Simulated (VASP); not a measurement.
# Hf3N2 in VASP: further runs

Runs on Hf3N2. Level: PBEsol. Tasks: relaxation of shape and atoms at fixed volume, single point.

Everything below comes from runs of VASP 6.6.1. Logs are shortened: lines on timing, memory, paths and dates and some standing lists are left out, and cuts for length are marked.

**1. The cell of the first run**

The structure is trigonal, space group R-3m (No. 166). Conventional cell: a = 3.059 Å, b = 3.059 Å, c = 22.182 Å, α = 90.00°, β = 90.00°, γ = 120.00°. Within 3.1 Å of Hf (site symmetry 3m) lie 3 N at 2.17 Å and 12 Hf at 2.95 to 3.07 Å. Hf (site symmetry -3m) has 6 N at 2.16 Å within 2.9 Å. N (site symmetry 3m) has 6 Hf at 2.16 to 2.17 Å within 2.9 Å.

**2. Relaxation of shape and atoms at fixed volume, PBEsol (11.98 Å³/atom)**

File INCAR:

```
SYSTEM = Hf3N2
PREC = Accurate
ENCUT = 600
EDIFF = 1E-7
ISMEAR = 0
SIGMA = 0.1
LREAL = .FALSE.
LASPH = .TRUE.
NELM = 80
ALGO = Normal
ISIF = 4
LWAVE = .FALSE.
LCHARG = .FALSE.
GGA = PS
IBRION = 2
NSW = 50
EDIFFG = -0.01
```

File KPOINTS:

```
regular mesh
0
G
  12 12 12
  0 0 0
```

File POSCAR:

```
Hf3N2
1.0
    1.5293086125      0.8829467391      7.3939684120
   -1.5293086125      0.8829467391      7.3939684120
    0.0000000000     -1.7658934781      7.3939684120
Hf N
3 2
Direct
    0.7801052970      0.7801052970      0.7801052970
    0.2198947030      0.2198947030      0.2198947030
    0.0000000000      0.0000000000      0.0000000000
    0.6104216065      0.6104216065      0.6104216065
    0.3895783935      0.3895783935      0.3895783935
```

Potentials or basis: VASP PAW PBE potentials, release 64 (Hf_pv, N).

The run is started by

```sh
$ cat potpaw_PBE.64/Hf_pv/POTCAR potpaw_PBE.64/N/POTCAR > POTCAR
$ mpirun -np 1 vasp_std > vasp.out
```

OUTCAR:

```text
SYSTEM = Hf3N2
   PREC = Accurate
   ENCUT = 600
   EDIFF = 1E-7
   ISMEAR = 0
   LREAL = .FALSE.
   LASPH = .TRUE.
   NELM = 80
   ISIF = 4
   GGA = PS
   IBRION = 2
   NSW = 50
   EDIFFG = -0.01

 ion  position               nearest neighbor table
   1  0.780  0.780  0.780-   5 2.17   5 2.17   5 2.17   2 2.95   2 2.95   2 2.95   3 3.07   3 3.07
                             3 3.07
   2  0.220  0.220  0.220-   4 2.17   4 2.17   4 2.17   1 2.95   1 2.95   1 2.95   3 3.07   3 3.07
                             3 3.07
   3  0.000  0.000  0.000-   4 2.16   5 2.16   4 2.16   4 2.16   5 2.16   5 2.16   2 3.07   1 3.07
                             2 3.07   1 3.07   2 3.07   1 3.07
   4  0.610  0.610  0.610-   3 2.16   3 2.16   3 2.16   2 2.17   2 2.17   2 2.17
   5  0.390  0.390  0.390-   3 2.16   3 2.16   3 2.16   1 2.17   1 2.17   1 2.17

  LATTYP: Found a trigonal (rhomboedric) cell.
 ALAT       =     7.6019174327
 COS(alpha) =     0.9190579932

  Lattice vectors:

 A1 = (   1.5293086125,   0.8829467391,   7.3939684120)
 A2 = (  -1.5293086125,   0.8829467391,   7.3939684120)
 A3 = (   0.0000000000,  -1.7658934781,   7.3939684120)

Analysis of symmetry for initial positions (statically):
=====================================================================
 Subroutine PRICEL returns:
 Original cell was already a primitive cell.

 Routine SETGRP: Setting up the symmetry group for a
 trigonal (rhombohedral) supercell.

 Subroutine GETGRP returns: Found 12 space group operations
 (whereof 12 operations were pure point group operations)
 out of a pool of 12 trial point group operations.

The static configuration has the point symmetry D_3d.

Analysis of symmetry for dynamics (positions and initial velocities):
=====================================================================
 Subroutine PRICEL returns:
 Original cell was already a primitive cell.

 Routine SETGRP: Setting up the symmetry group for a
 trigonal (rhombohedral) supercell.

 Subroutine GETGRP returns: Found 12 space group operations
 (whereof 12 operations were pure point group operations)
 out of a pool of 12 trial point group operations.

The dynamic configuration has the point symmetry D_3d.

 Subroutine INISYM returns: Found 12 space group operations
 (whereof 12 operations are pure point group operations),
 and found     1 'primitive' translations

----------------------------------------------------------------------------------------

                                     Primitive cell

  volume of cell :      59.9044

  direct lattice vectors                    reciprocal lattice vectors
     1.529308612  0.882946739  7.393968412     0.326945128  0.188761858  0.045081790
    -1.529308612  0.882946739  7.393968412    -0.326945128  0.188761858  0.045081790
     0.000000000 -1.765893478  7.393968412     0.000000000 -0.377523715  0.045081790

  length of vectors
     7.601917433  7.601917433  7.601917433     0.380205896  0.380205896  0.380205896

  position of ions in fractional coordinates (direct lattice)
     0.780105297  0.780105297  0.780105297
     0.219894703  0.219894703  0.219894703
     0.000000000  0.000000000  0.000000000
     0.610421606  0.610421606  0.610421606
     0.389578394  0.389578394  0.389578394

  ion indices of the primitive-cell ions
   primitive index   ion index
                 1           1
                 2           2
                 3           3
                 4           4
                 5           5

----------------------------------------------------------------------------------------

 KPOINTS: regular mesh

Automatic generation of k-mesh.
 Grid dimensions read from file:
 generate k-points for:   12   12   12

 Generating k-lattice:

  Cartesian coordinates                     Fractional coordinates (reciprocal lattice)
     0.027245427  0.015730155  0.003756816     0.083333333  0.000000000  0.000000000
    -0.027245427  0.015730155  0.003756816     0.000000000  0.083333333  0.000000000
     0.000000000 -0.031460310  0.003756816     0.000000000  0.000000000  0.083333333

  Length of vectors
     0.031683825  0.031683825  0.031683825

  Shift w.r.t. Gamma in fractional coordinates (k-lattice)
     0.000000000  0.000000000  0.000000000

 Subroutine IBZKPT returns following result:
 ===========================================

 Found    189 irreducible k-points:

 Following reciprocal coordinates:
            Coordinates               Weight
  0.000000  0.000000  0.000000      1.000000
  0.083333  0.000000  0.000000      6.000000
  0.166667  0.000000 -0.000000      6.000000
  0.250000  0.000000  0.000000      6.000000
  0.333333  0.000000  0.000000      6.000000
  0.416667  0.000000 -0.000000      6.000000
[... 16 lines left out ...]
  0.500000  0.166667  0.000000     12.000000
 -0.416667  0.166667 -0.000000     12.000000
 [... further k-points ...]
   k-points           NKPTS =    189   k-points in BZ     NKDIM =    189   number of bands    NBANDS=     24
   number of dos      NEDOS =    301   number of ions     NIONS =      5
   total plane-waves  NPLWV = 262144
   dimension x,y,z NGX =    64 NGY =   64 NGZ =   64
   dimension x,y,z NGXF=   128 NGYF=  128 NGZF=  128
   ions per type =               3   2
   NGX,Y,Z   is equivalent  to a cutoff of  14.00, 14.00, 14.00 a.u.
   NGXF,Y,Z  is equivalent  to a cutoff of  27.99, 27.99, 27.99 a.u.
 SYSTEM =  Hf3N2
   PREC   = accura    normal or accurate (medium, high low for compatibility)
   ISTART =      0    job   : 0-new  1-cont  2-samecut
   ICHARG =      2    charge: 1-file 2-atom 10-const
   ISPIN  =      1    spin polarized calculation?
   LNONCOLLINEAR =      F non collinear calculations
   LSORBIT =      F    spin-orbit coupling
   LASPH  =      T    aspherical Exc in radial PAW
   ENCUT  =  600.0 eV  44.10 Ry    6.64 a.u.  15.18 15.18 15.18*2*pi/ulx,y,z
   NELM   =     80;   NELMIN=  2; NELMDL= -5     # of ELM steps
   EDIFF  = 0.1E-06   stopping-criterion for ELM
   LREAL  =      F    real-space projection
   EDIFFG = -.1E-01   stopping-criterion for IOM
   NSW    =     50    number of steps for IOM
   IBRION =      2    ionic relax: 0-MD 1-quasi-New 2-CG
   NFREE  =      1    steps in history (QN), initial steepest desc. (CG)
   ISIF   =      4    stress and relaxation
   ISYM   =      2    0-nonsym 1-usesym 2-fastsym
   POTIM  = 0.5000    time-step for ionic-motion
   TEBEG  =    0.0;   TEEND  =   0.0 temperature during run
   PSTRESS=    0.0 pullay stress
   NELECT =      40.0000    total number of electrons
   NUPDOWN=      -1.0000    fix difference up-down
   EMIN   =  10.00;   EMAX   =-10.00  energy-range for DOS
   EFERMI =   0.00;   METHOD = LEGACY
   ISMEAR =     0;   SIGMA  =   0.10  broadening in eV -4-tet -1-fermi 0-gaus
   EFERMI_NEDOS =   21; number of points for ismear=-14 and -15
   IALGO  =     38    algorithm
   IMIX   =      4    mixing-type and parameters
     AMIX     =   0.40;   BMIX     =  1.00
     AMIX_MAG =   1.60;   BMIX_MAG =  1.00
  volume/ion in A,a.u.               =      11.98        80.85
  Fermi-wavevector in a.u.,A,eV,Ry     =   1.430898  2.704005 27.857507  2.047469
  Thomas-Fermi vector in A             =   2.550693
   LORBIT       =      0    0 simple, 1 ext, 2 COOP (PROOUT), +10 PAW based schemes
   GGA     = PS    functional components
   LHFCALC =     F    Hartree Fock is set to
   AEXX    =    0.0000 exact exchange contribution
   IVDW    =     0    specifies the selected vdW correction
   LEPSILON=     F    determine dielectric tensor
   LRPA    =     F    only Hartree local field effects (RPA)
 conjugate gradient relaxation of ions
 non-spin polarized calculation
 Gauss-broadening in eV      SIGMA  =   0.10
  energy-cutoff  :      600.00
  volume of cell :       59.90
 maximum number of plane-waves:      2019
 NGX is ok and might be reduce to    64
   NGX = 31   NGY = 31   NGZ = 31

--------------------------------------- Ionic step        1  -------------------------------------------

 number of electron      39.9999999 magnetization

 Free energy of the ion-electron system (eV)
  ---------------------------------------------------
  ext. energy  EPLUGINS =         0.00000000
  ---------------------------------------------------
  free energy    TOTEN  =       -56.04711619 eV

  energy without entropy =      -56.03655504  energy(sigma->0) =      -56.04183561

------------------------ aborting loop because EDIFF is reached ----------------------------------------

  FORCE on cell =-STRESS in cart. coord.  units (eV):
  Direction    XX          YY          ZZ          XY          YZ          ZX
  --------------------------------------------------------------------------------------
  -------------------------------------------------------------------------------------
  Total       13.2079520     13.2079520     13.3303129      0.0000000      0.0000000     -0.0000000
  in kB      353.2544013    353.2544013    356.5270162      0.0000000      0.0000000     -0.0000000
  external PRESSURE =     354.3452729 kB  Pullay stress =       0.0000000 kB
[... 102 lines left out ...]
  energy  without entropy=      -56.0376209895  energy(sigma->0) =      -56.04283750

--------------------------------------- Ionic step        4  -------------------------------------------

 number of electron      40.0000000 magnetization

 Free energy of the ion-electron system (eV)
  ---------------------------------------------------
  ext. energy  EPLUGINS =         0.00000000
  ---------------------------------------------------
  free energy    TOTEN  =       -56.04809289 eV

  energy without entropy =      -56.03762505  energy(sigma->0) =      -56.04285897

 E-fermi :   7.7261     XC(G=0): -13.1072

 val. band max:        7.7141080832   @ k =   0.5000   0.5000   0.0833
 cond. band min:       7.7308860252   @ k =  -0.3333  -0.3333   0.1667
 fundamental gap:      0.0167779420
 Fermi energy:         7.7261400160

 k-point     1 :       0.0000    0.0000    0.0000
  band No.  band energies     occupation
      1     -23.6184      2.00000
      2     -22.8300      2.00000
      3     -22.7379      2.00000
      4     -22.7379      2.00000
      5     -21.8688      2.00000
      6     -21.8106      2.00000
[... 637 lines left out ...]
     23      11.4120      0.00000
     24      11.8386      0.00000

 [... further k-points ...]

------------------------ aborting loop because EDIFF is reached ----------------------------------------

  FORCE on cell =-STRESS in cart. coord.  units (eV):
  Direction    XX          YY          ZZ          XY          YZ          ZX
  --------------------------------------------------------------------------------------
  -------------------------------------------------------------------------------------
  Total       13.1656029     13.1656029     13.1374805      0.0000000      0.0000000      0.0000000
  in kB      352.1217513    352.1217513    351.3695998      0.0000000      0.0000000      0.0000000
  external PRESSURE =     351.8710341 kB  Pullay stress =       0.0000000 kB
[... 20 lines left out ...]
  FREE ENERGIE OF THE ION-ELECTRON SYSTEM (eV)
  ---------------------------------------------------
  free  energy   TOTEN  =       -56.0480928896 eV

  energy  without entropy=      -56.0376250479  energy(sigma->0) =      -56.04285897

 reached required accuracy - stopping structural energy minimisation
```

Run time: 39 min. Hardware: 1 thread of Intel Xeon 6975P-C (Granite Rapids), shared host; peak memory 0.8 GiB.

What came out:

```yaml
Free_energy: -56.0481 eV
Energy_gained_by_relaxing: 0.2 meV/atom
Ionic_steps: 4
Pressure_after_relaxing: 35.2 GPa
Band_gap_on_the_k_mesh: zero (bands 20 and 21 overlap by 0.84 eV)
```

Forces on the atoms (eV/Å):
```
Hf   0.000  0.000  0.003
Hf   0.000  0.000 -0.003
Hf   0.000  0.000  0.000
N    0.000  0.000  0.003
N    0.000  0.000 -0.003
```

Stress tensor (GPa, compression positive):
```
35.21  0.00  0.00
 0.00 35.21  0.00
 0.00  0.00 35.14
```

The path:
| step | energy change (eV) | largest force (eV/Å) | pressure (GPa) | volume (Å³) |
| --- | --- | --- | --- | --- |
| 1 | 0.0000 | 0.1324 | 35.43 | 59.90 |
| 2 | -0.0009 | 0.0287 | 35.17 | 59.90 |
| 3 | -0.0009 | 0.0268 | 35.20 | 59.90 |
| 4 | -0.0010 | 0.0027 | 35.19 | 59.90 |

Final structure:
```cif
data_structure
_symmetry_space_group_name_H-M 'P 1'
_symmetry_Int_Tables_number 1
_cell_length_a 7.6089
_cell_length_b 7.6089
_cell_length_c 7.6089
_cell_angle_alpha 23.178
_cell_angle_beta 23.178
_cell_angle_gamma 23.178
_cell_volume 59.90
loop_
_atom_site_label
_atom_site_type_symbol
_atom_site_fract_x
_atom_site_fract_y
_atom_site_fract_z
_atom_site_occupancy
Hf1 Hf 0.78035 0.78035 0.78035 1
Hf2 Hf 0.21965 0.21965 0.21965 1
Hf3 Hf 0.00000 0.00000 0.00000 1
N1 N 0.61025 0.61025 0.61025 1
N2 N 0.38975 0.38975 0.38975 1
```

Caveat: the PAW data sets were made with another functional, which shifts forces and pressure a little; spin-orbit coupling is left out, which moves the levels of the heavy elements.

**3. Single point, PBEsol (strain along c alone, the other axes held: -6.0 %, then relaxed in part)**

File INCAR:

```
SYSTEM = Hf3N2
  ALGO = Normal
  EDIFF = 1E-7
  ENCUT = 520
  GGA = PS
  ISIF = 2
  ISMEAR = 0
  LASPH = .TRUE.
  LCHARG = .FALSE.
  LREAL = .FALSE.
  LWAVE = .FALSE.
  NBANDS = 28
  NELM = 60
  PREC = Accurate
  SIGMA = 0.1
```

File KPOINTS:

```
k-points
0
G
  12 12 12
  0 0 0
```

File POSCAR:

```
Hf3N2
1.0
    1.5966746458      1.0234822711      7.2832377993
   -1.5966746458      1.0234822711      7.2832377993
    0.0000000000     -1.7330602087      7.2456972361
Hf N
3 2
Direct
    0.7733699767      0.7733699767      0.7902933703
    0.2266300233      0.2266300233      0.2097066297
    0.0000000000      0.0000000000      0.0000000000
    0.6132918654      0.6132918654      0.6043838468
    0.3867081346      0.3867081346      0.3956161532
```

Potentials or basis: VASP PAW PBE potentials, release 64 (Hf_pv, N).

The run is started by

```sh
$ cat potpaw_PBE.64/Hf_pv/POTCAR potpaw_PBE.64/N/POTCAR > POTCAR
$ mpirun -np 1 vasp_std > vasp.out
```

It took 2 h on 1 thread of AMD EPYC 7R43 (Zen 3), shared host; peak memory 0.91 GiB.

It converged, with:

| Item | Value |
| --- | --- |
| Free energy | -56.5134 eV |
| Pressure | 14.6 GPa |
| Largest force | 0.076 eV/Å |
| Band gap on the k mesh | zero (bands 20 and 21 overlap by 0.95 eV) |

Forces in eV/Å, atoms in the order of the input:
```
Hf   0.000 -0.001 -0.076
Hf   0.000  0.001  0.076
Hf   0.000  0.000  0.000
N    0.000 -0.002  0.038
N    0.000  0.002 -0.038
```

Stress tensor (GPa, compression positive):
```
10.10  0.00  0.00
 0.00  8.19 -3.83
 0.00 -3.83 25.51
```

Levels at points of the mesh, in eV from the Fermi level:
```csv
k point,band 18,band 19,band 20,band 21,band 22,band 23
"(0.00, 0.00, 0.00)",-2.66,0.51,0.59,0.62,0.88,1.84
"(0.50, 0.00, 0.00)",-2.55,-0.74,-0.40,-0.36,2.82,3.95
"(0.50, 0.50, 0.00)",-3.24,-1.00,0.10,1.10,2.54,3.22
"(0.00, 0.00, 0.50)",-2.51,-0.96,-0.35,-0.10,2.75,4.03
"(0.50, 0.00, 0.50)",-3.24,-0.82,-0.21,0.94,2.44,3.30
"(0.50, 0.50, 0.50)",-1.41,-0.35,0.14,0.20,1.48,1.98
```

Caveat: the cell differs from its parent crystal (strain along c alone, the other axes held: -6.0 %, then relaxed in part); the cell stands under pressure; the PAW data sets were made with another functional, which shifts forces and pressure a little; spin-orbit coupling is left out, which moves the levels of the heavy elements.

**4. Single point, PBEsol**

This run uses another cell than the first one, of 13.32 Å³/atom.

File INCAR:

```
SYSTEM = Hf3N2
  PREC = Accurate
  ENCUT = 520
  EDIFF = 1E-6
  ISMEAR = -1
  SIGMA = 0.15
  LREAL = .FALSE.
  LASPH = .TRUE.
  NELM = 100
  ALGO = Normal
  ISIF = 2
  LWAVE = .FALSE.
  LCHARG = .FALSE.
  GGA = PS
  NBANDS = 28
```

File KPOINTS:

```
regular mesh
0
G
  12 12 12
  0 0 0
```

File POSCAR:

```
Hf3N2
1.0
    1.5849741317      0.9150852416      7.6553550835
   -1.5849741317      0.9150852416      7.6553550835
    0.0000000000     -1.8301704832      7.6553550835
Hf N
3 2
Direct
    0.7790438947      0.7790438947      0.7790438947
    0.2209561053      0.2209561053      0.2209561053
    0.0000000000      0.0000000000      0.0000000000
    0.6108930574      0.6108930574      0.6108930574
    0.3891069426      0.3891069426      0.3891069426
```

The run is started by

```sh
$ cat potpaw_PBE.64/Hf_pv/POTCAR potpaw_PBE.64/N/POTCAR > POTCAR
$ mpirun -np 1 vasp_std > vasp.out
```

It took 36 min on 1 thread of Intel Xeon 8259CL, shared host; peak memory 0.67 GiB.

The run converged. Its results:

```yaml
Free_energy: -56.8736 eV
Pressure: 3.6 GPa
Largest_force: 0.077 eV/Å
Band_gap_on_the_k_mesh: zero (bands 20 and 21 overlap by 1.02 eV)
```

Forces on the atoms (eV/Å):
```
Hf   0.000  0.000 -0.077
Hf   0.000  0.000  0.077
Hf   0.000  0.000  0.000
N    0.000  0.000  0.030
N    0.000  0.000 -0.030
```

Stress tensor (GPa, compression positive):
```
3.55 0.00 0.00
0.00 3.55 0.00
0.00 0.00 3.78
```

Levels at points of the mesh, in eV from the Fermi level:
```
           k point  band 18  band 19  band 20  band 21  band 22  band 23
(0.00, 0.00, 0.00)    -3.01     0.38     0.50     0.75     0.75     1.90
(0.50, 0.00, 0.00)    -2.57    -0.98    -0.48    -0.36     2.91     3.42
(0.50, 0.50, 0.00)    -3.13    -0.90    -0.21     0.56     1.93     3.35
(0.50, 0.50, 0.50)    -1.72    -0.93     0.43     0.43     1.50     1.63
```

Caveat: the cell stands under pressure; the PAW data sets were made with another functional, which shifts forces and pressure a little; spin-orbit coupling is left out, which moves the levels of the heavy elements.

(Part 1 of 2 ends here.)
